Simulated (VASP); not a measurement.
# GeCl5 (P-6m2) in VASP: relaxation of cell and atoms with PBE

Aim: the relaxation of cell and atoms of GeCl5 with PBE.

All numbers are computed with VASP 6.6.1; they aren't measurements. Logs are shortened: lines on timing, memory, paths and dates and some standing lists are left out, and cuts for length are marked.

## Step 1: The cell of the first run

The structure is hexagonal, space group P-6m2 (No. 187). Conventional cell: a = 4.620 Å, b = 4.620 Å, c = 10.388 Å, α = 90.00°, β = 90.00°, γ = 120.00°. Ge (site symmetry -6m2) has 5 Cl at 2.25 to 2.67 Å within 3.0 Å. Within 3.5 Å of Cl (site symmetry -6m2) lie 5 Cl at 2.67 to 2.94 Å. Within 3.5 Å of Cl (site symmetry -6m2) lie 3 Cl at 2.67 Å. Cl (site symmetry 3m) has 1 Ge at 2.25 Å and 1 Cl at 2.94 Å within 3.0 Å. Cl (site symmetry -6m2) has 3 Ge at 2.67 Å and 6 Cl at 3.49 Å within 3.5 Å.

The cell was generated, and may not be a known phase.

## Step 2: Relaxation of cell and atoms, PBE

Contents of INCAR:

```
PREC = Accurate
ENCUT = 600
EDIFF = 1E-6
ISMEAR = 0
SIGMA = 0.1
LREAL = F
LASPH = T
NELM = 100
ALGO = Normal
ISIF = 3
LWAVE = F
LCHARG = F
GGA = PE
IBRION = 2
NSW = 100
EDIFFG = -0.01
```

Contents of KPOINTS:

```
regular mesh
0
Gamma
  12 12 4
```

Contents of POSCAR:

```
GeCl5
1.0
    4.6195111538      0.0000000000      0.0000000000
   -2.3097555769      4.0006140123      0.0000000000
    0.0000000000      0.0000000000     10.3876471408
Ge Cl
1 5
Direct
    0.0000000000      0.0000000000      0.0000000000
    0.0000000000      0.0000000000      0.5000000000
    0.3333333333      0.6666666667      0.5000000000
    0.0000000000      0.0000000000      0.7834285891
    0.0000000000      0.0000000000      0.2165714109
    0.3333333333      0.6666666667      0.0000000000
```

Potentials or basis: VASP PAW PBE potentials, release 64 (Ge_d, Cl).

Command:

```console
$ cat potpaw_PBE.64/Ge_d/POTCAR potpaw_PBE.64/Cl/POTCAR > POTCAR
$ mpirun -np 1 vasp_std > vasp.out
```

OUTCAR:

```text
PREC = Accurate
   ENCUT = 600
   EDIFF = 1E-6
   ISMEAR = 0
   LREAL = F
   LASPH = T
   NELM = 100
   ISIF = 3
   GGA = PE
   IBRION = 2
   NSW = 100
   EDIFFG = -0.01

 ion  position               nearest neighbor table
   1  0.000  0.000  0.000-   4 2.25   5 2.25   6 2.67   6 2.67   6 2.67
   2  0.000  0.000  0.500-
   3  0.333  0.667  0.500-
   4  0.000  0.000  0.783-   1 2.25
   5  0.000  0.000  0.217-   1 2.25
   6  0.333  0.667  0.000-   1 2.67   1 2.67   1 2.67

  LATTYP: Found a hexagonal cell.
 ALAT       =     4.6195111538
 C/A-ratio  =     2.2486464033

  Lattice vectors:

 A1 = (   4.6195111538,   0.0000000000,   0.0000000000)
 A2 = (  -2.3097555769,   4.0006140123,   0.0000000000)
 A3 = (   0.0000000000,   0.0000000000,  10.3876471408)

Analysis of symmetry for initial positions (statically):
=====================================================================
 Subroutine PRICEL returns:
 Original cell was already a primitive cell.

 Routine SETGRP: Setting up the symmetry group for a
 hexagonal supercell.

 Subroutine GETGRP returns: Found 12 space group operations
 (whereof 12 operations were pure point group operations)
 out of a pool of 24 trial point group operations.

The static configuration has the point symmetry D_3h.

Analysis of symmetry for dynamics (positions and initial velocities):
=====================================================================
 Subroutine PRICEL returns:
 Original cell was already a primitive cell.

 Routine SETGRP: Setting up the symmetry group for a
 hexagonal supercell.

 Subroutine GETGRP returns: Found 12 space group operations
 (whereof 12 operations were pure point group operations)
 out of a pool of 24 trial point group operations.

The dynamic configuration has the point symmetry D_3h.

 Subroutine INISYM returns: Found 12 space group operations
 (whereof 12 operations are pure point group operations),
 and found     1 'primitive' translations

----------------------------------------------------------------------------------------

                                     Primitive cell

  volume of cell :     191.9729

  direct lattice vectors                    reciprocal lattice vectors
     4.619511154  0.000000000  0.000000000     0.216473122  0.124980815  0.000000000
    -2.309755577  4.000614012  0.000000000     0.000000000  0.249961630  0.000000000
     0.000000000  0.000000000 10.387647141     0.000000000  0.000000000  0.096268191

  length of vectors
     4.619511154  4.619511154 10.387647141     0.249961630  0.249961630  0.096268191

  position of ions in fractional coordinates (direct lattice)
     0.000000000  0.000000000  0.000000000
     0.000000000  0.000000000  0.500000000
     0.333333333  0.666666667  0.500000000
     0.000000000  0.000000000  0.783428589
     0.000000000  0.000000000  0.216571411
     0.333333333  0.666666667  0.000000000

  ion indices of the primitive-cell ions
   primitive index   ion index
                 1           1
                 2           2
                 3           3
                 4           4
                 5           5
                 6           6

----------------------------------------------------------------------------------------

 KPOINTS: regular mesh

Automatic generation of k-mesh.
 Grid dimensions read from file:
 generate k-points for:   12   12    4

 Generating k-lattice:

  Cartesian coordinates                     Fractional coordinates (reciprocal lattice)
     0.018039427  0.010415068  0.000000000     0.083333333  0.000000000  0.000000000
     0.000000000  0.020830136  0.000000000     0.000000000  0.083333333  0.000000000
     0.000000000  0.000000000  0.024067048     0.000000000  0.000000000  0.250000000

  Length of vectors
     0.020830136  0.020830136  0.024067048

  Shift w.r.t. Gamma in fractional coordinates (k-lattice)
     0.000000000  0.000000000  0.000000000

 Subroutine IBZKPT returns following result:
 ===========================================

 Found     57 irreducible k-points:

 Following reciprocal coordinates:
            Coordinates               Weight
  0.000000  0.000000  0.000000      1.000000
  0.083333  0.000000  0.000000      6.000000
  0.166667  0.000000  0.000000      6.000000
  0.250000  0.000000  0.000000      6.000000
  0.333333  0.000000  0.000000      6.000000
  0.416667  0.000000  0.000000      6.000000
[... 16 lines left out ...]
  0.250000  0.000000  0.250000     12.000000
  0.333333  0.000000  0.250000     12.000000
 [... further k-points ...]
   k-points           NKPTS =     57   k-points in BZ     NKDIM =     57   number of bands    NBANDS=     29
   number of dos      NEDOS =    301   number of ions     NIONS =      6
   total plane-waves  NPLWV = 134400
   dimension x,y,z NGX =    40 NGY =   40 NGZ =   84
   dimension x,y,z NGXF=    80 NGYF=   80 NGZF=  168
   ions per type =               1   5
   NGX,Y,Z   is equivalent  to a cutoff of  14.40, 14.40, 13.44 a.u.
   NGXF,Y,Z  is equivalent  to a cutoff of  28.79, 28.79, 26.89 a.u.
 SYSTEM =  unknown system
   PREC   = accura    normal or accurate (medium, high low for compatibility)
   ISTART =      0    job   : 0-new  1-cont  2-samecut
   ICHARG =      2    charge: 1-file 2-atom 10-const
   ISPIN  =      1    spin polarized calculation?
   LNONCOLLINEAR =      F non collinear calculations
   LSORBIT =      F    spin-orbit coupling
   LASPH  =      T    aspherical Exc in radial PAW
   ENCUT  =  600.0 eV  44.10 Ry    6.64 a.u.   9.23  9.23 20.75*2*pi/ulx,y,z
   NELM   =    100;   NELMIN=  2; NELMDL= -5     # of ELM steps
   EDIFF  = 0.1E-05   stopping-criterion for ELM
   LREAL  =      F    real-space projection
   EDIFFG = -.1E-01   stopping-criterion for IOM
   NSW    =    100    number of steps for IOM
   IBRION =      2    ionic relax: 0-MD 1-quasi-New 2-CG
   NFREE  =      1    steps in history (QN), initial steepest desc. (CG)
   ISIF   =      3    stress and relaxation
   ISYM   =      2    0-nonsym 1-usesym 2-fastsym
   POTIM  = 0.5000    time-step for ionic-motion
   TEBEG  =    0.0;   TEEND  =   0.0 temperature during run
   PSTRESS=    0.0 pullay stress
   NELECT =      49.0000    total number of electrons
   NUPDOWN=      -1.0000    fix difference up-down
   EMIN   =  10.00;   EMAX   =-10.00  energy-range for DOS
   EFERMI =   0.00;   METHOD = LEGACY
   ISMEAR =     0;   SIGMA  =   0.10  broadening in eV -4-tet -1-fermi 0-gaus
   EFERMI_NEDOS =   21; number of points for ismear=-14 and -15
   IALGO  =     38    algorithm
   IMIX   =      4    mixing-type and parameters
     AMIX     =   0.40;   BMIX     =  1.00
     AMIX_MAG =   1.60;   BMIX_MAG =  1.00
  volume/ion in A,a.u.               =      32.00       215.92
  Fermi-wavevector in a.u.,A,eV,Ry     =   1.038469  1.962422 14.672768  1.078418
  Thomas-Fermi vector in A             =   2.172955
   LORBIT       =      0    0 simple, 1 ext, 2 COOP (PROOUT), +10 PAW based schemes
   GGA     = PE    functional components
   LHFCALC =     F    Hartree Fock is set to
   AEXX    =    0.0000 exact exchange contribution
   IVDW    =     0    specifies the selected vdW correction
   LEPSILON=     F    determine dielectric tensor
   LRPA    =     F    only Hartree local field effects (RPA)
 conjugate gradient relaxation of ions
 non-spin polarized calculation
 Gauss-broadening in eV      SIGMA  =   0.10
  energy-cutoff  :      600.00
  volume of cell :      191.97
 maximum number of plane-waves:      6440
 NGX is ok and might be reduce to    40

--------------------------------------- Ionic step        1  -------------------------------------------

 number of electron      48.9999996 magnetization

 Free energy of the ion-electron system (eV)
  ---------------------------------------------------
  ext. energy  EPLUGINS =         0.00000000
  ---------------------------------------------------
  free energy    TOTEN  =       -14.47102178 eV

  energy without entropy =      -14.45401239  energy(sigma->0) =      -14.46251709

------------------------ aborting loop because EDIFF is reached ----------------------------------------

  FORCE on cell =-STRESS in cart. coord.  units (eV):
  Direction    XX          YY          ZZ          XY          YZ          ZX
  --------------------------------------------------------------------------------------
  -------------------------------------------------------------------------------------
  Total        0.0252728      0.0252728      0.0867596      0.0000000     -0.0000000      0.0000000
  in kB        0.2109231      0.2109231      0.7240828      0.0000000     -0.0000000      0.0000000
  external PRESSURE =       0.3819763 kB  Pullay stress =       0.0000000 kB
[... 101 lines left out ...]
  FREE ENERGIE OF THE ION-ELECTRON SYSTEM (eV)
  ---------------------------------------------------
  free  energy   TOTEN  =       -14.4719828739 eV

  energy  without entropy=      -14.4549881921  energy(sigma->0) =      -14.46348553

[... ionic steps 4 to 8 ...]

--------------------------------------- Ionic step        9  -------------------------------------------

 number of electron      48.9999995 magnetization

------------------------ aborting loop because EDIFF is reached ----------------------------------------

  FORCE on cell =-STRESS in cart. coord.  units (eV):
  Direction    XX          YY          ZZ          XY          YZ          ZX
  --------------------------------------------------------------------------------------
  -------------------------------------------------------------------------------------
  Total       -0.0195142     -0.0195142     -0.0222886      0.0000000     -0.0000000      0.0000000
  in kB       -0.1604364     -0.1604364     -0.1832456      0.0000000     -0.0000000      0.0000000
  external PRESSURE =      -0.1680395 kB  Pullay stress =       0.0000000 kB
[... 65 lines left out ...]
  energy  without entropy=      -14.4574339720  energy(sigma->0) =      -14.46587980

--------------------------------------- Ionic step       11  -------------------------------------------

 number of electron      48.9999995 magnetization

 Free energy of the ion-electron system (eV)
  ---------------------------------------------------
  ext. energy  EPLUGINS =         0.00000000
  ---------------------------------------------------
  free energy    TOTEN  =       -14.47443395 eV

  energy without entropy =      -14.45759911  energy(sigma->0) =      -14.46601653

 E-fermi :  -0.2048     XC(G=0):  -7.2660

 val. band max:       -0.2375525866   @ k =   0.3333   0.1667   0.0000
 cond. band min:      -0.2005168298   @ k =   0.4167   0.1667   0.0000
 fundamental gap:      0.0370357567
 Fermi energy:        -0.2048415758

 k-point     1 :       0.0000    0.0000    0.0000
  band No.  band energies     occupation
      1     -25.7996      2.00000
      2     -25.7996      2.00000
      3     -25.6989      2.00000
      4     -25.6678      2.00000
      5     -25.6678      2.00000
      6     -16.1462      2.00000
[... 757 lines left out ...]
     28       3.0846      0.00000
     29       6.0625      0.00000

 [... further k-points ...]
[... 5 lines left out ...]
  --------------------------------------------------------------------------------------
  -------------------------------------------------------------------------------------
  Total        0.0080591      0.0080591      0.0097670      0.0000000     -0.0000000      0.0000000
  in kB        0.0662994      0.0662994      0.0803495      0.0000000     -0.0000000      0.0000000
  external PRESSURE =       0.0709828 kB  Pullay stress =       0.0000000 kB
[... 21 lines left out ...]
  FREE ENERGIE OF THE ION-ELECTRON SYSTEM (eV)
  ---------------------------------------------------
  free  energy   TOTEN  =       -14.4744339462 eV

  energy  without entropy=      -14.4575991122  energy(sigma->0) =      -14.46601653

 reached required accuracy - stopping structural energy minimisation
```

Wall time 80 min (1 thread of AMD EPYC 7R13, shared host); peak memory 0.6 GiB.

Results:

```yaml
Free_energy: -14.4744 eV
Relaxed_volume: 32.46 Å³/atom
Relaxed_cell: a = 4.606 Å, b = 4.606 Å, c = 10.602 Å, α = 90.00°, β = 90.00°, γ = 120.00°
Space_group_after_relaxing_to_0.1_Å: P-6m2 (No. 187)
Energy_gained_by_relaxing: 0.6 meV/atom
Ionic_steps: 11
Pressure_after_relaxing: 0.0 GPa
Band_gap_on_the_k_mesh: zero (an odd number of electrons rules out a gap without spin polarisation)
```

Step by step:
| step | energy change (eV) | largest force (eV/Å) | pressure (GPa) | volume (Å³) |
| --- | --- | --- | --- | --- |
| 1 | 0.0000 | 0.0487 | 0.04 | 191.97 |
| 2 | -0.0003 | 0.0429 | 0.03 | 192.18 |
| 3 | -0.0010 | 0.0236 | 0.01 | 192.82 |
| 4 | -0.0015 | 0.0158 | -0.03 | 194.10 |
| 5 | -0.0017 | 0.0093 | -0.05 | 194.22 |
| 6 | -0.0023 | 0.0088 | -0.07 | 194.56 |
| 7 | -0.0027 | 0.0445 | -0.12 | 195.26 |
| 8 | -0.0032 | 0.0262 | -0.06 | 195.04 |
| 9 | -0.0034 | 0.0118 | -0.02 | 194.88 |
| 10 | -0.0033 | 0.0169 | 0.07 | 194.55 |
| 11 | -0.0034 | 0.0017 | 0.01 | 194.76 |

Final structure:
```
CELL_PARAMETERS angstrom
4.60562 0.00000 0.00000
-2.30281 3.98859 0.00000
0.00000 0.00000 10.60186
ATOMIC_POSITIONS crystal
Ge 0.00000 0.00000 0.00000
Cl 0.00000 0.00000 0.50000
Cl 0.33333 0.66667 0.50000
Cl 0.00000 0.00000 0.78826
Cl 0.00000 0.00000 0.21174
Cl 0.33333 0.66667 0.00000
```

Caveat: this functional lacks dispersion, which binds layers or chains, so the pressure and a relaxed spacing across them are unreliable; an odd number of electrons without spin polarisation forces a metal; a magnetic or distorted state may lie lower.

The gap in the log of VASP goes by the Fermi energy; the results here count the filled bands.